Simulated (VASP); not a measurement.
# Ga3As2P (P3m1) in VASP: single point with PBE

Aim: the single point of Ga3As2P with PBE.

Everything below comes from runs of VASP 6.6.1. Logs are shortened: lines on timing, memory, paths and dates and some standing lists are left out, and cuts for length are marked.

### Step 1. The cell of the first run

Symmetry: P3m1, No. 156, trigonal system. Conventional cell: a = 4.005 Å, b = 4.005 Å, c = 9.815 Å, α = 90.00°, β = 90.00°, γ = 120.00°. Within 3.2 Å of Ga (site symmetry 3m) lie 3 P at 2.43 Å and 1 As at 2.49 Å. Within 3.2 Å of Ga (site symmetry 3m) lie 1 P at 2.39 Å and 3 As at 2.47 Å. Ga (site symmetry 3m) has 4 As at 2.46 to 2.48 Å within 3.3 Å. P (site symmetry 3m) has 4 Ga at 2.39 to 2.43 Å within 3.2 Å. Within 3.3 Å of As (site symmetry 3m) lie 4 Ga at 2.47 to 2.48 Å. Within 3.3 Å of As (site symmetry 3m) lie 4 Ga at 2.46 to 2.49 Å.

### Step 2. Single point, PBE

POSCAR

```
Ga3As2P
1.0
    4.0049452093      0.0000000000      0.0000000000
   -2.0024726046      3.4683842920      0.0000000000
    0.0000000000      0.0000000000      9.8151662000
Ga P As
3 1 2
Direct
    0.0000000000      0.0000000000      0.9934220000
    0.3333333333      0.6666666667      0.6733740000
    0.6666666667      0.3333333333      0.3335100000
    0.3333333333      0.6666666667      0.9166650000
    0.6666666667      0.3333333333      0.5862710000
    0.0000000000      0.0000000000      0.2467580000
```

INCAR.step1

```
SYSTEM = Ga3As2P
PREC     = Accurate       ! precision mode
ENCUT    = 400            ! plane-wave cutoff, eV
EDIFF    = 1E-6           ! SCF threshold, eV
ISMEAR   = 0              ! smearing method
SIGMA    = 0.02           ! smearing width, eV
LREAL    = .False.        ! projectors in reciprocal space
LASPH    = .True.         ! aspherical terms in the spheres
NELM     = 120            ! most SCF steps
ALGO     = Normal         ! electronic algorithm
ISIF     = 2              ! what is computed and relaxed
LWAVE    = .False.        ! write WAVECAR
LCHARG   = .True.         ! write CHGCAR
GGA      = PE             ! functional
NBANDS   = 36             ! bands
GGA_COMPAT= .False.      
NEDOS    = 2001           ! points of the DOS
LORBIT   = 11             ! projections on sites
```

KPOINTS.step1

```
regular mesh
0
Gamma
  12 12 4
  0 0 0
```

INCAR.step2

```
SYSTEM = Ga3As2P
PREC     = Accurate       ! precision mode
ENCUT    = 400            ! plane-wave cutoff, eV
EDIFF    = 1E-6           ! SCF threshold, eV
ISMEAR   = -5             ! smearing method
SIGMA    = 0.02           ! smearing width, eV
LREAL    = .False.        ! projectors in reciprocal space
LASPH    = .True.         ! aspherical terms in the spheres
NELM     = 120            ! most SCF steps
ALGO     = Normal         ! electronic algorithm
ISIF     = 2              ! what is computed and relaxed
LWAVE    = .False.        ! write WAVECAR
LCHARG   = .False.        ! write CHGCAR
GGA      = PE             ! functional
LORBIT   = 10             ! projections on sites
NEDOS    = 2001           ! points of the DOS
ICHARG   = 11             ! starting density
GGA_COMPAT= .False.
```

KPOINTS.step2

```
regular mesh
0
Gamma
  18 18 6
  0 0 0
```

Potentials or basis: VASP PAW PBE potentials, release 64 (Ga_d, P, As).

On the command line:

```bash
$ cat potpaw_PBE.64/Ga_d/POTCAR potpaw_PBE.64/P/POTCAR potpaw_PBE.64/As/POTCAR > POTCAR
$ cp INCAR.step1 INCAR
$ cp KPOINTS.step1 KPOINTS
$ mpirun -np 1 vasp_std > vasp.out
$ cp INCAR.step2 INCAR
$ cp KPOINTS.step2 KPOINTS
$ mpirun -np 1 vasp_std > vasp.out
```

OUTCAR:

```text
SYSTEM = Ga3As2P
   PREC = Accurate
   ENCUT = 400
   EDIFF = 1E-6
   ISMEAR = -5
   LREAL = .False.
   LASPH = .True.
   NELM = 120
   ISIF = 2
   GGA = PE
   LORBIT = 10
   ICHARG = 11

 ion  position               nearest neighbor table
   1  0.000  0.000  0.993-   4 2.43   4 2.43   4 2.43   6 2.49
   2  0.333  0.667  0.673-   4 2.39   5 2.47   5 2.47   5 2.47
   3  0.667  0.333  0.334-   6 2.46   6 2.46   6 2.46   5 2.48
   4  0.333  0.667  0.917-   2 2.39   1 2.43   1 2.43   1 2.43
   5  0.667  0.333  0.586-   2 2.47   2 2.47   2 2.47   3 2.48
   6  0.000  0.000  0.247-   3 2.46   3 2.46   3 2.46   1 2.49

  LATTYP: Found a hexagonal cell.
 ALAT       =     4.0049452093
 C/A-ratio  =     2.4507616677

  Lattice vectors:

 A1 = (   4.0049452093,   0.0000000000,   0.0000000000)
 A2 = (  -2.0024726046,   3.4683842920,   0.0000000000)
 A3 = (   0.0000000000,   0.0000000000,   9.8151662000)

Analysis of symmetry for initial positions (statically):
=====================================================================
 Subroutine PRICEL returns:
 Original cell was already a primitive cell.

 Routine SETGRP: Setting up the symmetry group for a
 hexagonal supercell.

 Subroutine GETGRP returns: Found  6 space group operations
 (whereof  6 operations were pure point group operations)
 out of a pool of 24 trial point group operations.

The static configuration has the point symmetry C_3v.

Analysis of symmetry for dynamics (positions and initial velocities):
=====================================================================
 Subroutine PRICEL returns:
 Original cell was already a primitive cell.

 Routine SETGRP: Setting up the symmetry group for a
 hexagonal supercell.

 Subroutine GETGRP returns: Found  6 space group operations
 (whereof  6 operations were pure point group operations)
 out of a pool of 24 trial point group operations.

The dynamic configuration has the point symmetry C_3v.

 Subroutine INISYM returns: Found  6 space group operations
 (whereof  6 operations are pure point group operations),
 and found     1 'primitive' translations

----------------------------------------------------------------------------------------

                                     Primitive cell

  volume of cell :     136.3394

  direct lattice vectors                    reciprocal lattice vectors
     4.004945209  0.000000000  0.000000000     0.249691306  0.144159343  0.000000000
    -2.002472605  3.468384292  0.000000000     0.000000000  0.288318686  0.000000000
     0.000000000  0.000000000  9.815166200     0.000000000  0.000000000  0.101883145

  length of vectors
     4.004945209  4.004945209  9.815166200     0.288318686  0.288318686  0.101883145

  position of ions in fractional coordinates (direct lattice)
     0.000000000  0.000000000  0.993422000
     0.333333333  0.666666667  0.673374000
     0.666666667  0.333333333  0.333510000
     0.333333333  0.666666667  0.916665000
     0.666666667  0.333333333  0.586271000
     0.000000000  0.000000000  0.246758000

  ion indices of the primitive-cell ions
   primitive index   ion index
                 1           1
                 2           2
                 3           3
                 4           4
                 5           5
                 6           6

----------------------------------------------------------------------------------------

 KPOINTS: regular mesh

Automatic generation of k-mesh.
 Grid dimensions read from file:
 generate k-points for:   18   18    6

 Generating k-lattice:

  Cartesian coordinates                     Fractional coordinates (reciprocal lattice)
     0.013871739  0.008008852  0.000000000     0.055555556  0.000000000  0.000000000
     0.000000000  0.016017705  0.000000000     0.000000000  0.055555556  0.000000000
     0.000000000  0.000000000  0.016980524     0.000000000  0.000000000  0.166666667

  Length of vectors
     0.016017705  0.016017705  0.016980524

  Shift w.r.t. Gamma in fractional coordinates (k-lattice)
     0.000000000  0.000000000  0.000000000

 TETIRR: Found   2825 inequivalent tetrahedra from    11664

 Subroutine IBZKPT returns following result:
 ===========================================

 Found    202 irreducible k-points:

 Following reciprocal coordinates:
            Coordinates               Weight
  0.000000  0.000000  0.000000      1.000000
  0.055556 -0.000000  0.000000      6.000000
  0.111111 -0.000000  0.000000      6.000000
  0.166667  0.000000  0.000000      6.000000
  0.222222 -0.000000  0.000000      6.000000
  0.277778 -0.000000  0.000000      6.000000
[... 16 lines left out ...]
  0.333333  0.111111  0.000000     12.000000
  0.388889  0.111111  0.000000     12.000000
 [... further k-points ...]
   k-points           NKPTS =    202   k-points in BZ     NKDIM =    202   number of bands    NBANDS=     32
   number of dos      NEDOS =   2001   number of ions     NIONS =      6
   total plane-waves  NPLWV =  50176
   dimension x,y,z NGX =    28 NGY =   28 NGZ =   64
   dimension x,y,z NGXF=    56 NGYF=   56 NGZF=  128
   ions per type =               3   1   2
   NGX,Y,Z   is equivalent  to a cutoff of  11.62, 11.62, 10.84 a.u.
   NGXF,Y,Z  is equivalent  to a cutoff of  23.25, 23.25, 21.68 a.u.
 SYSTEM =  Ga3As2P
   PREC   = accura    normal or accurate (medium, high low for compatibility)
   ISTART =      0    job   : 0-new  1-cont  2-samecut
   ICHARG =     11    charge: 1-file 2-atom 10-const
   ISPIN  =      1    spin polarized calculation?
   LNONCOLLINEAR =      F non collinear calculations
   LSORBIT =      F    spin-orbit coupling
   LASPH  =      T    aspherical Exc in radial PAW
   ENCUT  =  400.0 eV  29.40 Ry    5.42 a.u.   6.53  6.53 16.01*2*pi/ulx,y,z
   NELM   =    120;   NELMIN=  2; NELMDL=  0     # of ELM steps
   EDIFF  = 0.1E-05   stopping-criterion for ELM
   LREAL  =      F    real-space projection
   EDIFFG = 0.1E-04   stopping-criterion for IOM
   NSW    =      0    number of steps for IOM
   IBRION =     -1    ionic relax: 0-MD 1-quasi-New 2-CG
   NFREE  =      0    steps in history (QN), initial steepest desc. (CG)
   ISIF   =      2    stress and relaxation
   ISYM   =      2    0-nonsym 1-usesym 2-fastsym
   POTIM  = 0.5000    time-step for ionic-motion
   TEBEG  =    0.0;   TEEND  =   0.0 temperature during run
   PSTRESS=    0.0 pullay stress
   NELECT =      54.0000    total number of electrons
   NUPDOWN=      -1.0000    fix difference up-down
   EMIN   =  10.00;   EMAX   =-10.00  energy-range for DOS
   EFERMI =   0.00;   METHOD = LEGACY
   ISMEAR =    -5;   SIGMA  =   0.02  broadening in eV -4-tet -1-fermi 0-gaus
   EFERMI_NEDOS =   21; number of points for ismear=-14 and -15
   IALGO  =     38    algorithm
   IMIX   =      4    mixing-type and parameters
     AMIX     =   0.40;   BMIX     =  1.00
     AMIX_MAG =   1.60;   BMIX_MAG =  1.00
  volume/ion in A,a.u.               =      22.72       153.34
  Fermi-wavevector in a.u.,A,eV,Ry     =   1.202261  2.271945 19.666306  1.445433
  Thomas-Fermi vector in A             =   2.338048
   LORBIT       =     10    0 simple, 1 ext, 2 COOP (PROOUT), +10 PAW based schemes
   GGA     = PE    functional components
   LHFCALC =     F    Hartree Fock is set to
   AEXX    =    0.0000 exact exchange contribution
   IVDW    =     0    specifies the selected vdW correction
   LEPSILON=     F    determine dielectric tensor
   LRPA    =     F    only Hartree local field effects (RPA)
 non-spin polarized calculation
 Fermi weights with tetrahedron method with Bloechl corrections
  energy-cutoff  :      400.00
  volume of cell :      136.34
 maximum number of plane-waves:      2531
 NGX is ok and might be reduce to    28

 number of electron      54.0000004 magnetization

 Free energy of the ion-electron system (eV)
  ---------------------------------------------------
  ext. energy  EPLUGINS =         0.00000000
  ---------------------------------------------------
  free energy    TOTEN  =       -25.61344923 eV

  energy without entropy =      -25.61344923  energy(sigma->0) =      -25.61344923

 E-fermi :   3.8429     XC(G=0):  -9.4811

 val. band max:        3.8419548634   @ k =   0.0000   0.0000   0.0000
 cond. band min:       4.3612452625   @ k =   0.0000   0.0000   0.0000
 fundamental gap:      0.5192903991
 Fermi energy:         3.8428557269

 k-point     1 :       0.0000    0.0000    0.0000
  band No.  band energies     occupation
      1     -11.0331      2.00000
      2     -10.9816      2.00000
      3     -10.9816      2.00000
      4     -10.9203      2.00000
      5     -10.9203      2.00000
      6     -10.9008      2.00000
[... 24 lines left out ...]
     31       7.4919      0.00000
     32       7.5169      0.00000

 k-point     2 :       0.0556   -0.0000    0.0000
  band No.  band energies     occupation
      1     -11.0332      2.00000
      2     -10.9828      2.00000
      3     -10.9808      2.00000
      4     -10.9208      2.00000
      5     -10.9202      2.00000
      6     -10.9012      2.00000
[... 24 lines left out ...]
     31       7.4790      0.00000
     32       7.6091      0.00000
[... 733 lines left out ...]
     31       6.9088      0.00000
     32       8.0128      0.00000

 k-point    24 :       0.3889    0.1111    0.0000
  band No.  band energies     occupation
      1     -11.0501      2.00000
      2     -11.0057      2.00000
      3     -10.9618      2.00000
      4     -10.9325      2.00000
      5     -10.9233      2.00000
      6     -10.9123      2.00000
[... 24 lines left out ...]
     31       6.7780      0.00000
     32       8.0677      0.00000

 [... further k-points ...]

------------------------ aborting loop because EDIFF is reached ----------------------------------------

  FORCE on cell =-STRESS in cart. coord.  units (eV):
  Direction    XX          YY          ZZ          XY          YZ          ZX
  --------------------------------------------------------------------------------------
  -------------------------------------------------------------------------------------
  Total       -0.2384868     -0.2384868     -0.2272030     -0.0000000      0.0000000      0.0000000
  in kB       -2.8025512     -2.8025512     -2.6699507     -0.0000000      0.0000000      0.0000000
  external PRESSURE =      -2.7583510 kB  Pullay stress =       0.0000000 kB

 VOLUME and BASIS-vectors are now :
 -----------------------------------------------------------------------------
  energy-cutoff  :      400.00
  volume of cell :      136.34
      direct lattice vectors                 reciprocal lattice vectors
     4.004945209  0.000000000  0.000000000     0.249691306  0.144159343  0.000000000
    -2.002472605  3.468384292  0.000000000     0.000000000  0.288318686  0.000000000
     0.000000000  0.000000000  9.815166200     0.000000000  0.000000000  0.101883145

 POSITION                                       TOTAL-FORCE (eV/Angst)
 -----------------------------------------------------------------------------------
      0.00000      0.00000      9.75060        -0.000000      0.000000     -0.013677
     -0.00000      2.31226      6.60928         0.000000      0.000000      0.010614
      2.00247      1.15613      3.27346         0.000000     -0.000000     -0.001572
     -0.00000      2.31226      8.99722        -0.000000      0.000000      0.000642
      2.00247      1.15613      5.75435        -0.000000      0.000000      0.002703
      0.00000      0.00000      2.42197        -0.000000      0.000000      0.001289
 -----------------------------------------------------------------------------------
    total drift:                                0.000014     -0.000007     -0.000691

  FREE ENERGIE OF THE ION-ELECTRON SYSTEM (eV)
  ---------------------------------------------------
  free  energy   TOTEN  =       -25.6134492304 eV

  energy  without entropy=      -25.6134492304  energy(sigma->0) =      -25.61344923

 total charge

# of ion       s       p       d       tot
------------------------------------------
    1        0.866   0.754   9.992  11.612
    2        0.878   0.791   9.994  11.663
    3        0.882   0.778   9.990  11.650
    4        1.029   1.472   0.000   2.501
    5        1.211   1.582   0.029   2.822
    6        1.212   1.581   0.029   2.822
--------------------------------------------------
tot          6.078   6.958  30.034  43.071
```

It took 13 min on 1 thread of Intel Xeon Platinum 8175M at 2.50GHz (Skylake/Cascade Lake), shared host; peak memory 0.61 GiB.

Results:

| Quantity | Value |
| --- | --- |
| Valence electrons inside the program's atomic spheres | Ga 11.61, 11.66, 11.65; P 2.50; As 2.82 |

Levels at points of the mesh, in eV from the valence-band top:
```tsv
k point	band 25	band 26	band 27	band 28	band 29	band 30
(0.00, 0.00, 0.00)	-0.10	0.00	0.00	0.52	1.08	1.40
(0.50, 0.00, 0.00)	-2.52	-1.71	-1.48	1.50	1.61	2.24
(0.00, 0.00, 0.50)	-0.50	-0.23	-0.23	0.95	1.56	1.76
(0.50, 0.00, 0.50)	-2.17	-1.16	-1.12	1.00	1.71	2.04
```
